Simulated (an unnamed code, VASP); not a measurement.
**One calculation of SrO, two programs**

POSCAR

```
SrO
1.0
    3.0367740437      0.0000000000      0.0000000000
    0.0000000000      3.0367740437      0.0000000000
    0.0000000000      0.0000000000      3.0367740437
Sr O
1 1
Direct
    0.0000000000      0.0000000000      0.0000000000
    0.5000000000      0.5000000000      0.5000000000
```

The input INCAR.step1:

```
  PREC = Accurate
  ENCUT = 520
  EDIFF = 1E-5
  ISMEAR = 0
  SIGMA = 0.01
  LREAL = F
  LASPH = T
  NELM = 60
  ALGO = Normal
  ISIF = 2
  LWAVE = T
  NBANDS = 15
  GGA = PE
```

File INCAR.step2:

```
  PREC = Accurate
  ENCUT = 520
  EDIFF = 1E-6
  ISMEAR = 0
  SIGMA = 0.01
  LREAL = F
  LASPH = T
  NELM = 60
  ALGO = Normal
  ISIF = 2
  LWAVE = F
  LCHARG = T
  GGA = PE
  LHFCALC = T
  HFSCREEN = 0.2079
  PRECFOCK = Normal
  LELF = T
  LVHAR = T
  NBANDS = 15
  ISTART = 1
```

The input KPOINTS:

```
regular mesh
0
Gamma
  6 6 6
```

Input for the unnamed code:

```yaml
crystal:
  lattice:
    - [3.0367740437, 0.0, 0.0]
    - [0.0, 3.0367740437, 0.0]
    - [0.0, 0.0, 3.0367740437]
  atoms:
    - { symbol: Sr, position: [0.0, 0.0, 0.0] }
    - { symbol: O, position: [0.5, 0.5, 0.5] }
kpoints:
  mp_grid: { grid: [6, 6, 6] }
  band_path:
    path:
      - [0.0, 0.0, 0.0]
      - [0.0, 0.5, 0.0]
      - [0.5, 0.5, 0.0]
      - [0.5, 0.5, 0.5]
      - [0.0, 0.5, 0.5]
    npoints: 1
hamiltonian:
  xc: hse06
scf:
  occupations: { method: fixed }
  n_extra_bands: 4
output:
  forces: true
  stress: true
  eigenvalues: true
```

Change from the starting cell: hydrostatic strain -2.1%.

Alike in both runs: task single point; functional HSE06; k mesh 6 × 6 × 6; no spin polarisation.

|  | VASP | unnamed code |
| --- | --- | --- |
| version | VASP 6.6.1 | unnamed code |
| potentials or method | VASP PAW PBE potentials, release 64 (Sr_sv, O) | plane waves, PAW |
| plane-wave cutoff (eV) | 520 | 420 |
| occupations | gaussian, width 0.01 eV | fixed |
| valence electrons in the cell | 16 | 16 |

The unnamed code gave:

```
gap on the k mesh at the Fermi level (eV) : 4.34
pressure (GPa)                            : 7.0
```

Question: Estimate VASP's values.

Answer: gap on the k mesh at the Fermi level (eV): 4.27; pressure (GPa): 8.1.

The unnamed code's warnings: stress exchange threshold loose, stress scf threshold loose.

Time and hardware:

- unnamed code: 23 s of wall time on 4 threads (processor not recorded), started by `dft run input.yaml --threads 4 --pin off --max-ram 3686MiB --backend cpu --events-out ev --progress --plain --runs-dir out`.

Each run was timed once on a shared host, so it is rough. A time includes anything else that the run computed. The unnamed code was a development build. These times show the scale of the cost.
